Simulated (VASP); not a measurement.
Write the native input for VASP 6.6.1 that does the following.

```yaml
Task: relaxation of cell and atoms
Functional: PBE
Potentials_or_basis: VASP PAW PBE potentials, release 64 (W_sv)
Cutoff: 500 eV
k_mesh: 12 × 12 × 12
Occupations: fermi-dirac, width 0.1 eV
Spin: no spin polarisation
Dipole_correction: no
Further_INCAR_settings: ALGO = Normal; EDIFF = 1e-07; IBRION = 2; EDIFFG = -0.005; NSW = 60; ISIF = 3
```

The structure of W lies in POSCAR:

```
W
1.0
    0.0000000000      2.7225927735      2.7225927735
    2.7225927735      0.0000000000      2.7225927735
    2.7225927735      2.7225927735      0.0000000000
W
2
Direct
   -0.1250000000     -0.1250000000     -0.1250000000
    0.1250000000      0.1250000000      0.1250000000
```

This isn't the form of W at room conditions, which is bcc.

One way to write it, as run:

INCAR

```
SYSTEM = W
ALGO = Normal
EDIFF = 1E-7
EDIFFG = -0.005
ENCUT = 500
GGA = PE
GGA_COMPAT = .FALSE.
IBRION = 2
ISIF = 3
ISMEAR = -1
LASPH = .TRUE.
LCHARG = .FALSE.
LREAL = .FALSE.
LWAVE = .FALSE.
NELM = 120
NELMIN = 4
NSW = 60
PREC = Accurate
SIGMA = 0.1
```

KPOINTS

```
k-points
0
G
  12 12 12
  0 0 0
```

Potentials or basis: VASP PAW PBE potentials, release 64 (W_sv).

The run is started by

```bash
$ cat potpaw_PBE.64/W_sv/POTCAR > POTCAR
$ mpirun -np 1 vasp_std > vasp.out
```

It gave:

* Relaxed volume: 24.89 Å³/atom
* Relaxed cell: a = 4.129 Å, b = 4.129 Å, c = 4.129 Å, α = 60.00°, β = 60.00°, γ = 60.00°
* Space group after relaxing (to 0.1 Å): Fd-3m (No. 227)
* Pressure after relaxing: 0.0 GPa
* Band gap on the k mesh: zero (bands 14 and 15 overlap by 0.93 eV)

Caveat: the volume moved by over 15 % at a fixed basis, so the end points are rough; spin-orbit coupling is left out, which moves the levels of the heavy elements.

Wall time 4.6 min on 1 thread of Intel Xeon 8481C, with other jobs on the host, peak memory 0.18 GiB.
